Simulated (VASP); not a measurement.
# TiC3N3 (Fm-3m) in VASP: single point with PBE

Aim: the single point of TiC3N3 with PBE.

Program: VASP 6.6.1. These are calculated values, not measurements. Logs are shortened: lines on timing, memory, paths and dates and some standing lists are left out, and cuts for length are marked.

**1. The cell of the first run**

The structure is cubic, space group Fm-3m (No. 225). Conventional cell: a = 10.770 Å, b = 10.770 Å, c = 10.770 Å, α = 90.00°, β = 90.00°, γ = 90.00°. Within 2.9 Å of Ti (site symmetry m-3m) lie 6 C at 2.16 Å. Ti (site symmetry m-3m) has 6 N at 2.05 Å within 2.7 Å. Within 1.6 Å of C (site symmetry 4mm) lie 1 N at 1.17 Å. N (site symmetry 4mm) has 1 C at 1.17 Å within 1.6 Å.

**2. Single point, PBE**

INCAR

```
ALGO = Normal
EDIFF = 1E-6
ENCUT = 520
GGA = PE
ISIF = 2
ISMEAR = 0
LASPH = T
LCHARG = F
LREAL = F
LWAVE = F
NBANDS = 52
NELM = 100
PREC = Accurate
SIGMA = 0.1
```

KPOINTS

```
k-points
0
Gamma
  6 6 6
```

POSCAR

```
TiC3N3
1.0
    0.0000000000      5.3851827515      5.3851827515
    5.3851827515      0.0000000000      5.3851827515
    5.3851827515      5.3851827515      0.0000000000
Ti C N
2 6 6
Direct
    0.0000000000      0.0000000000      0.0000000000
    0.5000000000      0.5000000000      0.5000000000
    0.7998572570      0.2001427430      0.2001427430
    0.2001427430      0.7998572570      0.2001427430
    0.2001427430      0.2001427430      0.7998572570
    0.2001427430      0.7998572570      0.7998572570
    0.7998572570      0.2001427430      0.7998572570
    0.7998572570      0.7998572570      0.2001427430
    0.6907972355      0.3092027645      0.3092027645
    0.3092027645      0.6907972355      0.3092027645
    0.3092027645      0.3092027645      0.6907972355
    0.3092027645      0.6907972355      0.6907972355
    0.6907972355      0.3092027645      0.6907972355
    0.6907972355      0.6907972355      0.3092027645
```

Potentials or basis: VASP PAW PBE potentials, release 64 (Ti_sv, C, N).

Run with:

```
cat potpaw_PBE.64/Ti_sv/POTCAR potpaw_PBE.64/C/POTCAR potpaw_PBE.64/N/POTCAR > POTCAR
mpirun -np 1 vasp_std > vasp.out
```

OUTCAR:

```text
EDIFF = 1E-6
   ENCUT = 520
   GGA = PE
   ISIF = 2
   ISMEAR = 0
   LASPH = T
   LREAL = F
   NELM = 100
   PREC = Accurate

 ion  position               nearest neighbor table
   1  0.000  0.000  0.000-   3 2.16   4 2.16   5 2.16   6 2.16   7 2.16   8 2.16
   2  0.500  0.500  0.500-   9 2.05  10 2.05  11 2.05  12 2.05  13 2.05  14 2.05
   3  0.800  0.200  0.200-   9 1.17   1 2.16
   4  0.200  0.800  0.200-  10 1.17   1 2.16
   5  0.200  0.200  0.800-  11 1.17   1 2.16
   6  0.200  0.800  0.800-  12 1.17   1 2.16
   7  0.800  0.200  0.800-  13 1.17   1 2.16
   8  0.800  0.800  0.200-  14 1.17   1 2.16
   9  0.691  0.309  0.309-   3 1.17   2 2.05
  10  0.309  0.691  0.309-   4 1.17   2 2.05
  11  0.309  0.309  0.691-   5 1.17   2 2.05
  12  0.309  0.691  0.691-   6 1.17   2 2.05
  13  0.691  0.309  0.691-   7 1.17   2 2.05
  14  0.691  0.691  0.309-   8 1.17   2 2.05

  LATTYP: Found a face centered cubic cell.
 ALAT       =    10.7703655030

  Lattice vectors:

 A1 = (   0.0000000000,   5.3851827515,   5.3851827515)
 A2 = (   5.3851827515,   0.0000000000,   5.3851827515)
 A3 = (   5.3851827515,   5.3851827515,   0.0000000000)

Analysis of symmetry for initial positions (statically):
=====================================================================
 Subroutine PRICEL returns:
 Original cell was already a primitive cell.

 Routine SETGRP: Setting up the symmetry group for a
 face centered cubic supercell.

 Subroutine GETGRP returns: Found 48 space group operations
 (whereof 48 operations were pure point group operations)
 out of a pool of 48 trial point group operations.

The static configuration has the point symmetry O_h .

Analysis of symmetry for dynamics (positions and initial velocities):
=====================================================================
 Subroutine PRICEL returns:
 Original cell was already a primitive cell.

 Routine SETGRP: Setting up the symmetry group for a
 face centered cubic supercell.

 Subroutine GETGRP returns: Found 48 space group operations
 (whereof 48 operations were pure point group operations)
 out of a pool of 48 trial point group operations.

The dynamic configuration has the point symmetry O_h .

 Subroutine INISYM returns: Found 48 space group operations
[... 124 lines left out ...]
   NUPDOWN=      -1.0000    fix difference up-down
   EMIN   =  10.00;   EMAX   =-10.00  energy-range for DOS
   EFERMI =   0.00;   METHOD = LEGACY
   ISMEAR =     0;   SIGMA  =   0.10  broadening in eV -4-tet -1-fermi 0-gaus
   EFERMI_NEDOS =   21; number of points for ismear=-14 and -15
   IALGO  =     38    algorithm
   IMIX   =      4    mixing-type and parameters
     AMIX     =   0.40;   BMIX     =  1.00
     AMIX_MAG =   1.60;   BMIX_MAG =  1.00
  volume/ion in A,a.u.               =      22.31       150.56
  Fermi-wavevector in a.u.,A,eV,Ry     =   1.030930  1.948176 14.460504  1.062817
  Thomas-Fermi vector in A             =   2.165053
   LORBIT       =      0    0 simple, 1 ext, 2 COOP (PROOUT), +10 PAW based schemes
   GGA     = PE    functional components
   LHFCALC =     F    Hartree Fock is set to
   AEXX    =    0.0000 exact exchange contribution
   IVDW    =     0    specifies the selected vdW correction
   LEPSILON=     F    determine dielectric tensor
   LRPA    =     F    only Hartree local field effects (RPA)
 non-spin polarized calculation
 Gauss-broadening in eV      SIGMA  =   0.10
  energy-cutoff  :      520.00
  volume of cell :      312.34
 maximum number of plane-waves:      8431
 NGX is ok and might be reduce to    60
   NGX = 29   NGY = 29   NGZ = 29

 number of electron      77.9999997 magnetization

 Free energy of the ion-electron system (eV)
  ---------------------------------------------------
  ext. energy  EPLUGINS =         0.00000000
  ---------------------------------------------------
  free energy    TOTEN  =      -120.48377246 eV

  energy without entropy =     -120.44750318  energy(sigma->0) =     -120.46563782

 E-fermi :  -0.9438     XC(G=0):  -6.5718

 val. band max:       -0.9467228545   @ k =  -0.3333   0.3333   0.0000
 cond. band min:      -0.9355814686   @ k =   0.3333   0.0000   0.0000
 fundamental gap:      0.0111413859
 Fermi energy:        -0.9437570843

 k-point     1 :       0.0000    0.0000    0.0000
  band No.  band energies     occupation
      1     -59.0407      2.00000
      2     -58.3760      2.00000
      3     -35.2551      2.00000
      4     -35.2551      2.00000
      5     -35.2551      2.00000
      6     -34.5962      2.00000
[... 853 lines left out ...]
     50       3.2356      0.00000
     51       3.3811      0.00000
 [bands above 51 left out]

------------------------ aborting loop because EDIFF is reached ----------------------------------------

  FORCE on cell =-STRESS in cart. coord.  units (eV):
  Direction    XX          YY          ZZ          XY          YZ          ZX
  --------------------------------------------------------------------------------------
  -------------------------------------------------------------------------------------
  Total        0.7463628      0.7463628      0.7463628      0.0000000      0.0000000     -0.0000000
  in kB        3.8285052      3.8285052      3.8285052      0.0000000      0.0000000     -0.0000000
  external PRESSURE =       3.8285052 kB  Pullay stress =       0.0000000 kB

 VOLUME and BASIS-vectors are now :
 -----------------------------------------------------------------------------
  energy-cutoff  :      520.00
  volume of cell :      312.34
      direct lattice vectors                 reciprocal lattice vectors
     0.000000000  5.385182752  5.385182752    -0.092847360  0.092847360  0.092847360
     5.385182752  0.000000000  5.385182752     0.092847360 -0.092847360  0.092847360
     5.385182752  5.385182752  0.000000000     0.092847360  0.092847360 -0.092847360

 POSITION                                       TOTAL-FORCE (eV/Angst)
 -----------------------------------------------------------------------------------
      0.00000      0.00000      0.00000        -0.000000      0.000000     -0.000000
      5.38518      5.38518      5.38518        -0.000000      0.000000     -0.000000
      2.15561      5.38518      5.38518        -0.356656      0.000000      0.000000
      5.38518      2.15561      5.38518        -0.000000     -0.356656      0.000000
      5.38518      5.38518      2.15561        -0.000000      0.000000     -0.356656
      8.61476      5.38518      5.38518         0.356656      0.000000      0.000000
      5.38518      8.61476      5.38518        -0.000000      0.356656      0.000000
      5.38518      5.38518      8.61476        -0.000000      0.000000      0.356656
      3.33023      5.38518      5.38518         0.343069      0.000000      0.000000
      5.38518      3.33023      5.38518        -0.000000      0.343069      0.000000
      5.38518      5.38518      3.33023        -0.000000      0.000000      0.343069
      7.44014      5.38518      5.38518        -0.343069      0.000000      0.000000
      5.38518      7.44014      5.38518        -0.000000     -0.343069      0.000000
      5.38518      5.38518      7.44014        -0.000000      0.000000     -0.343069
 -----------------------------------------------------------------------------------
    total drift:                                0.000000     -0.000000     -0.000000

  FREE ENERGIE OF THE ION-ELECTRON SYSTEM (eV)
  ---------------------------------------------------
  free  energy   TOTEN  =      -120.4837724639 eV

  energy  without entropy=     -120.4475031820  energy(sigma->0) =     -120.46563782
```

stdout:

```text
POSCAR found type information on POSCAR TiC N
 POSCAR found :  3 types and      14 ions
 scaLAPACK will be used
 LDA part: xc-table for (Slater+PW92), standard interpolation
 POSCAR, INCAR and KPOINTS ok, starting setup
 FFT: planning ... GRIDC
 FFT: planning ... GRID_SOFT
 FFT: planning ... GRID
 WAVECAR not read
 entering main loop
```

Wall time 11 min (1 thread of Intel Xeon Platinum 8488C (Sapphire Rapids), shared host); peak memory 0.62 GiB.

Results:

| Item | Value |
| --- | --- |
| Free energy | -120.4838 eV |
| Pressure | 0.4 GPa |
| Largest force | 0.357 eV/Å |
| Band gap on the k mesh | zero (bands 39 and 40 overlap by 0.83 eV) |

Forces on the atoms (eV/Å):
```
Ti   0.000  0.000  0.000
Ti   0.000  0.000  0.000
C   -0.357  0.000  0.000
C    0.000 -0.357  0.000
C    0.000  0.000 -0.357
C    0.357  0.000  0.000
C    0.000  0.357  0.000
C    0.000  0.000  0.357
N    0.343  0.000  0.000
N    0.000  0.343  0.000
N    0.000  0.000  0.343
N   -0.343  0.000  0.000
N    0.000 -0.343  0.000
N    0.000  0.000 -0.343
```

Levels at points of the mesh, in eV from the Fermi level:
```tsv
k point	band 37	band 38	band 39	band 40	band 41	band 42
(0.00, 0.00, 0.00)	-3.39	-3.39	-0.50	-0.50	-0.50	1.48
(0.50, 0.00, 0.00)	-3.30	-3.30	0.33	0.40	0.40	0.55
(0.50, 0.50, 0.00)	-3.24	-3.05	-0.49	0.56	0.56	0.76
```
